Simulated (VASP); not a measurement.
# Si23H4O48 (a cell with a defect) in VASP: notebook, part 2 of 2

VASP 6.6.1. The steps go on from the part before.

**3. Single point, r2SCAN**

The input, POSCAR:

```
Si23H4O48
1.0
    9.8316000000      0.0000000000      0.0000000000
   -4.9158000000      8.5144150000      0.0000000000
    0.0000000000      0.0000000000     10.8182000000
Si O H
23 48 4
Direct
    0.2668430000      0.0009767400      0.1634700000
    0.0028516000      0.2703680000      0.3357050000
    0.2306050000      0.2354080000      0.0001007300
    0.2653480000      0.9977494000      0.6636500000
    0.9932126000      0.2663560000      0.8350300000
    0.2323110000      0.2285110000      0.5017520000
    0.2682820000      0.5027390000      0.1672110000
    0.9997803800      0.7676140000      0.3331480000
    0.2338640000      0.7330290000      0.9966533000
    0.9989205000      0.7666930000      0.8327140000
    0.2344290000      0.7356140000      0.4976220000
    0.7692410000      0.0042952000      0.1672390000
    0.4984520000      0.2670890000      0.3326380000
    0.7266420000      0.2320240000      0.0002954000
    0.7657180000      0.0012322000      0.6669000000
    0.4945750000      0.2657660000      0.8320270000
    0.7327730000      0.2338080000      0.4992370000
    0.7651740000      0.5008340000      0.1672980000
    0.5011880000      0.7703670000      0.3320530000
    0.7350830000      0.7369020000      0.0012113000
    0.7631940000      0.4995590000      0.6663380000
    0.5046480000      0.7692100000      0.8316280000
    0.7327490000      0.7354920000      0.4996880000
    0.0687650000      0.2066210000      0.4462400000
    0.2961240000      0.3658270000      0.1099080000
    0.1402060000      0.4347450000      0.2786630000
    0.2024600000      0.0698960000      0.0553950000
    0.3623780000      0.2944360000      0.3913610000
    0.4306990000      0.1384180000      0.2213530000
    0.0654320000      0.2098730000      0.9457150000
    0.3038820000      0.3517710000      0.6166480000
    0.1356700000      0.4290170000      0.7780800000
    0.1997120000      0.0574320000      0.5499300000
    0.3584550000      0.2958220000      0.8879650000
    0.4284840000      0.1364520000      0.7217280000
    0.0679010000      0.7063220000      0.4438320000
    0.2991160000      0.8684090000      0.1031500000
    0.1368330000      0.9300380000      0.2735220000
    0.2040780000      0.5698520000      0.0580140000
    0.3639780000      0.7993980000      0.3865800000
    0.4342950000      0.6406840000      0.2215190000
    0.0677460000      0.7049810000      0.9423610000
    0.2993620000      0.8643310000      0.6090240000
    0.1350350000      0.9300380000      0.7738950000
    0.2058530000      0.5699500000      0.5554350000
    0.3593880000      0.7870590000      0.8833780000
    0.4574520000      0.6484340000      0.7143040000
    0.5683340000      0.2046660000      0.4411890000
    0.7907210000      0.3628830000      0.1097040000
    0.6344730000      0.4331810000      0.2768560000
    0.7032200000      0.0691220000      0.0573170000
    0.8658290000      0.2991990000      0.3913950000
    0.9337440000      0.1415760000      0.2241200000
    0.5617480000      0.2046160000      0.9436860000
    0.7914020000      0.3622690000      0.6109670000
    0.6303510000      0.4323090000      0.7751710000
    0.7053660000      0.0690910000      0.5554790000
    0.8539980000      0.2927100000      0.8882170000
    0.9307640000      0.1366270000      0.7244910000
    0.5684650000      0.7078670000      0.4422990000
    0.7990200000      0.8685060000      0.1101390000
    0.6394420000      0.9356300000      0.2772850000
    0.7054800000      0.5714430000      0.0574340000
    0.8637870000      0.7971160000      0.3899890000
    0.9305870000      0.6356190000      0.2243800000
    0.5697540000      0.7090080000      0.9453830000
    0.7944690000      0.8645580000      0.6107280000
    0.6368080000      0.9393260000      0.7782680000
    0.7041320000      0.5699330000      0.5561050000
    0.8633810000      0.7966100000      0.8896810000
    0.9285160000      0.6335080000      0.7246220000
    0.4530022200      0.5615038900      0.7238339500
    0.2297450000      0.3561110000      0.6755540000
    0.3027980000      0.5849670000      0.5956360000
    0.1163320000      0.4796660000      0.7069560000
```

The input, INCAR.step1:

```
SYSTEM = Si23H4O48
ALGO = Normal
EDIFF = 1E-4
ENCUT = 520
GGA = PE
ISMEAR = 0
LASPH = .TRUE.
LCHARG = .FALSE.
LREAL = Auto
LWAVE = .TRUE.
NBANDS = 235
NELM = 60
PREC = Accurate
SIGMA = 0.02
```

The input, INCAR.step2:

```
SYSTEM = Si23H4O48
ALGO = Normal
EDIFF = 1E-7
ENCUT = 520
ISIF = 2
ISMEAR = 0
ISTART = 1
LASPH = .TRUE.
LCHARG = .FALSE.
LMIXTAU = .TRUE.
LREAL = Auto
LWAVE = .FALSE.
METAGGA = R2SCAN
NBANDS = 235
NELM = 60
PREC = Accurate
SIGMA = 0.02
```

The input, KPOINTS:

```
k-points
0
G
  1 1 1
  0 0 0
```

Potentials or basis: VASP PAW PBE potentials, release 64 (Si, O, H).

On the command line:

```sh
> cat potpaw_PBE.64/Si/POTCAR potpaw_PBE.64/O/POTCAR potpaw_PBE.64/H/POTCAR > POTCAR
> cp INCAR.step1 INCAR
> mpirun -np 1 vasp_gam > vasp.out
> cp INCAR.step2 INCAR
> mpirun -np 1 vasp_gam > vasp.out
```

OUTCAR:

```text
SYSTEM = Si23H4O48
   EDIFF = 1E-7
   ENCUT = 520
   ISIF = 2
   ISMEAR = 0
   ISTART = 1
   LASPH = .TRUE.
   LREAL = Auto
   METAGGA = R2SCAN
   NELM = 60
   PREC = Accurate

 ion  position               nearest neighbor table
   1  0.267  0.001  0.163-  29 1.62  37 1.62  38 1.63  27 1.63   3 3.06  13 3.07   9 3.07   8 3.08

   2  0.003  0.270  0.336-  26 1.62  52 1.62  24 1.63  53 1.63  17 3.06   7 3.06   6 3.07  12 3.07

   3  0.231  0.235  0.000-  27 1.62  30 1.62  25 1.63  34 1.63   7 3.06  16 3.06   1 3.06   5 3.07
[... 83 lines left out ...]
  70  0.863  0.797  0.890-  10 1.62  20 1.63
  71  0.929  0.634  0.725-  21 1.62  10 1.63
  72  0.453  0.562  0.724-  47 0.84
  73  0.230  0.356  0.676-  31 0.99
  74  0.303  0.585  0.596-  45 0.99
  75  0.116  0.480  0.707-  32 0.99

  LATTYP: Found a hexagonal cell.
 ALAT       =     9.8316000000
 C/A-ratio  =     1.1003498922

  Lattice vectors:

 A1 = (   9.8316000000,   0.0000000000,   0.0000000000)
 A2 = (  -4.9158000000,   8.5144150000,   0.0000000000)
 A3 = (   0.0000000000,   0.0000000000,  10.8182000000)

Analysis of symmetry for initial positions (statically):
=====================================================================
 Subroutine PRICEL returns:
 Original cell was already a primitive cell.

 Routine SETGRP: Setting up the symmetry group for a
 hexagonal supercell.

 Subroutine GETGRP returns: Found  1 space group operations
 (whereof  1 operations were pure point group operations)
 out of a pool of 24 trial point group operations.

The static configuration has the point symmetry C_1 .

Analysis of symmetry for dynamics (positions and initial velocities):
=====================================================================
 Subroutine PRICEL returns:
 Original cell was already a primitive cell.

[... 251 lines left out ...]
  Fermi-wavevector in a.u.,A,eV,Ry     =   1.229912  2.324196 20.581296  1.512683
  Thomas-Fermi vector in A             =   2.364781
   LORBIT       =      0    0 simple, 1 ext, 2 COOP (PROOUT), +10 PAW based schemes
   METAGGA = R2SCAN    functional components
   LHFCALC =     F    Hartree Fock is set to
   AEXX    =    0.0000 exact exchange contribution
   IVDW    =     0    specifies the selected vdW correction
   LEPSILON=     F    determine dielectric tensor
   LRPA    =     F    only Hartree local field effects (RPA)
 non-spin polarized calculation
 Gauss-broadening in eV      SIGMA  =   0.02
  energy-cutoff  :      520.00
  volume of cell :      905.60
 maximum number of plane-waves:     12195
 NGX is ok and might be reduce to    80

 number of electron     384.0000016 magnetization

 Free energy of the ion-electron system (eV)
  ---------------------------------------------------
  ext. energy  EPLUGINS =         0.00000000
  ---------------------------------------------------
  free energy    TOTEN  =      -715.89814242 eV

  energy without entropy =     -715.89814242  energy(sigma->0) =     -715.89814242

 E-fermi :   0.8045     XC(G=0):  -9.7445

 val. band max:        0.6364923093   @ k =   0.0000   0.0000   0.0000
 cond. band min:       7.0111558774   @ k =   0.0000   0.0000   0.0000
 fundamental gap:      6.3746635681
 Fermi energy:         0.8045490059

 k-point     1 :       0.0000    0.0000    0.0000
  band No.  band energies     occupation
      1     -19.8535      2.00000
      2     -19.6153      2.00000
      3     -19.3438      2.00000
      4     -19.3409      2.00000
      5     -19.3149      2.00000
      6     -19.2943      2.00000
[... 196 lines left out ...]
    203      10.1340      0.00000
    204      10.2043      0.00000
 [bands above 204 left out]

------------------------ aborting loop because EDIFF is reached ----------------------------------------

  FORCE on cell =-STRESS in cart. coord.  units (eV):
  Direction    XX          YY          ZZ          XY          YZ          ZX
  --------------------------------------------------------------------------------------
  -------------------------------------------------------------------------------------
  Total      -15.3077020     -6.4010919    -16.9610643     -3.1081073     -1.6981801      0.1151897
  in kB      -27.0823633    -11.3248021    -30.0074894     -5.4988587     -3.0044176      0.2037935
  external PRESSURE =     -22.8048849 kB  Pullay stress =       0.0000000 kB

 VOLUME and BASIS-vectors are now :
 -----------------------------------------------------------------------------
  energy-cutoff  :      520.00
  volume of cell :      905.60
      direct lattice vectors                 reciprocal lattice vectors
     9.831600000  0.000000000  0.000000000     0.101712844  0.058723941  0.000000000
    -4.915800000  8.514415000  0.000000000     0.000000000  0.117447881  0.000000000
     0.000000000  0.000000000 10.818200000     0.000000000  0.000000000  0.092436819

 POSITION                                       TOTAL-FORCE (eV/Angst)
 -----------------------------------------------------------------------------------
      2.61869      0.00832      1.76845         0.032860      0.015389     -0.004077
     -1.30104      2.30203      3.63172        -0.011812      0.040462      0.014285
      1.11000      2.00436      0.00109         0.000266     -0.016547     -0.038810
     -2.29594      8.49525      7.17950         0.055350      0.012279      0.014657
      8.45552      2.26787      9.03352         0.056048      0.011150      0.023054
      1.16067      1.94564      5.42805        -0.016061      0.020451     -0.017512
[... 67 lines left out ...]
      0.10141      4.98065      6.44371        -0.277532     -0.102793     -0.153443
     -1.21421      4.08408      7.64799         0.150839     -0.114194      0.241342
 -----------------------------------------------------------------------------------
    total drift:                               -0.021357      0.003955     -0.014851

  FREE ENERGIE OF THE ION-ELECTRON SYSTEM (eV)
  ---------------------------------------------------
  free  energy   TOTEN  =      -715.8981424194 eV

  energy  without entropy=     -715.8981424194  energy(sigma->0) =     -715.89814242
```

It took 31 min on 1 thread of Intel Xeon Platinum 8259CL at 2.50GHz (Skylake/Cascade Lake), shared host; peak memory 1.1 GiB.

What came out:

| Item | Value |
| --- | --- |
| Free energy | -715.8981 eV |
| Pressure | -2.3 GPa |
| Largest force | 10.511 eV/Å |
| Band gap on the k mesh | 6.37 eV |

Forces in eV/Å, atoms in the order of the input:
```
Si   0.033  0.015 -0.004
Si  -0.012  0.040  0.014
Si   0.000 -0.017 -0.039
Si   0.055  0.012  0.015
Si   0.056  0.011  0.023
Si  -0.016  0.020 -0.018
Si   0.040 -0.018  0.002
Si  -0.020  0.035 -0.006
Si  -0.039 -0.050  0.016
Si  -0.008  0.023 -0.012
Si  -0.052  0.003 -0.003
Si   0.036  0.009  0.006
Si  -0.029  0.035  0.011
Si  -0.028 -0.026 -0.005
Si   0.051  0.045 -0.025
Si  -0.071  0.100 -0.033
Si  -0.022 -0.023  0.004
Si   0.036 -0.007  0.003
Si  -0.007  0.034 -0.001
Si   0.022 -0.041  0.020
Si  -0.004 -0.032  0.037
Si  -0.155  0.248  0.033
Si   0.000 -0.057 -0.016
O    0.119  0.210 -0.162
O   -0.275 -0.005 -0.139
O    0.134 -0.212 -0.150
O    0.153  0.213  0.151
O    0.128 -0.246  0.127
O   -0.254  0.008  0.142
O    0.100  0.207 -0.154
O   -0.322 -0.269 -0.114
O   -0.285 -0.176 -0.122
O    0.144  0.240  0.182
O    0.117 -0.249  0.179
O   -0.265 -0.013  0.130
O    0.139  0.231 -0.146
O   -0.260 -0.041 -0.132
O    0.138 -0.214 -0.136
O    0.153  0.228  0.122
O    0.121 -0.249  0.162
O   -0.261  0.017  0.151
O    0.121  0.233 -0.155
O   -0.274 -0.033 -0.165
O    0.142 -0.223 -0.140
O    0.214  0.391  0.013
O    0.175 -0.201  0.141
O   -4.702  9.367 -0.748
O    0.115  0.233 -0.137
O   -0.263 -0.013 -0.143
O    0.154 -0.215 -0.152
O    0.140  0.218  0.136
O    0.113 -0.246  0.146
O   -0.258  0.004  0.139
O    0.138  0.213 -0.135
O   -0.241 -0.009 -0.160
O    0.196 -0.219 -0.145
O    0.139  0.209  0.159
O    0.149 -0.225  0.148
O   -0.282  0.019  0.146
O    0.117  0.243 -0.139
O   -0.271 -0.030 -0.156
O    0.136 -0.223 -0.150
O    0.136  0.228  0.141
O    0.112 -0.230  0.146
O   -0.268  0.023  0.142
O    0.087  0.205 -0.248
O   -0.281 -0.020 -0.135
O    0.168 -0.292 -0.146
O    0.131  0.233  0.146
O    0.100 -0.232  0.153
O   -0.252  0.034  0.138
H    4.752 -9.308  1.127
H    0.292  0.042 -0.171
H   -0.278 -0.103 -0.153
H    0.151 -0.114  0.241
```

Levels at points of the mesh, in eV from the valence-band top:
```csv
k point,band 190,band 191,band 192,band 193,band 194,band 195
"(0.00, 0.00, 0.00)",-0.19,-0.16,0.00,6.37,8.38,8.42
```

Caveat: the k points lie up to 0.74 Å⁻¹ apart; the PAW data sets were made with another functional, which shifts forces and pressure a little.
